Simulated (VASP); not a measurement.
Wanted: the native input for a VASP 6.6.1 run.

```
Task                   : relaxation of cell and atoms
Functional             : PBE
Potentials or basis    : VASP PAW PBE potentials, release 64 (Pr_3, Sc_sv, O), 4f in core
Cutoff                 : 600 eV
k mesh                 : 6 × 6 × 4
Occupations            : gaussian, width 0.2 eV
Spin                   : no spin polarisation
Dipole correction      : no
Further INCAR settings : ALGO = Normal; EDIFF = 1e-07; IBRION = 2; EDIFFG = -0.025; NSW = 80; ISIF = 3
```

The structure of PrScO lies in POSCAR:

```
PrScO
1.0
   -3.7459640814     -0.0344258155     -0.0424505833
   -0.0481966679      0.0069597438     -4.1747120264
   -0.0688516309     -7.5477740047      0.0122599838
Pr Sc O
2 2 2
Direct
    0.9738669581      0.4878188855      0.5054611791
    0.0325146058      0.4805999000     -0.0019461830
    0.5028586286      0.0056073795      0.7547604184
    0.4698610877      0.0108839858      0.2455913990
    0.5007769052      0.5173016638      0.7558273637
    0.5201218145      0.4977881854      0.2403058229
```

The input as run:

INCAR

```
SYSTEM = PrScO
PREC = Accurate
ENCUT = 600
EDIFF = 1E-7
ISMEAR = 0
SIGMA = 0.2
LREAL = .False.
LASPH = .True.
NELM = 200
ALGO = Normal
ISIF = 3
LWAVE = .False.
LCHARG = .False.
GGA = PE
IBRION = 2
NSW = 80
EDIFFG = -0.025
GGA_COMPAT = .False.
NELMIN = 4
LMAXMIX = 6
```

KPOINTS

```
regular mesh
0
Gamma
  6 6 4
  0 0 0
```

Potentials or basis: VASP PAW PBE potentials, release 64 (Pr_3, Sc_sv, O), 4f in core.

The run is started by

```console
$ cat potpaw_PBE.64/Pr_3/POTCAR potpaw_PBE.64/Sc_sv/POTCAR potpaw_PBE.64/O/POTCAR > POTCAR
$ mpirun -np 1 vasp_std > vasp.out
```

It gave:

```yaml
Relaxed_volume: 19.49 Å³/atom
Relaxed_cell: a = 3.711 Å, b = 4.244 Å, c = 7.424 Å, α = 90.00°, β = 90.01°, γ = 90.00°
Space_group_after_relaxing_to_0.1_Å: P4/mmm (No. 123)
Energy_gained_by_relaxing: 49.3 meV/atom
Ionic_steps: 12
Pressure_after_relaxing: 0.0 GPa
Largest_force_after_relaxing: 0.016 eV/Å
Band_gap_on_the_k_mesh: zero (bands 28 and 29 overlap by 1.31 eV)
```

Caveat: spin-orbit coupling is left out, which moves the levels of the heavy elements; the 4f electrons are frozen in the core, so they carry no moment and show no levels; the run has no spin polarisation.

Run time: 53 min on 1 thread of Intel(R) Xeon(R) Platinum 8488C (Sapphire Rapids) (shared host), peak memory 0.56 GiB.
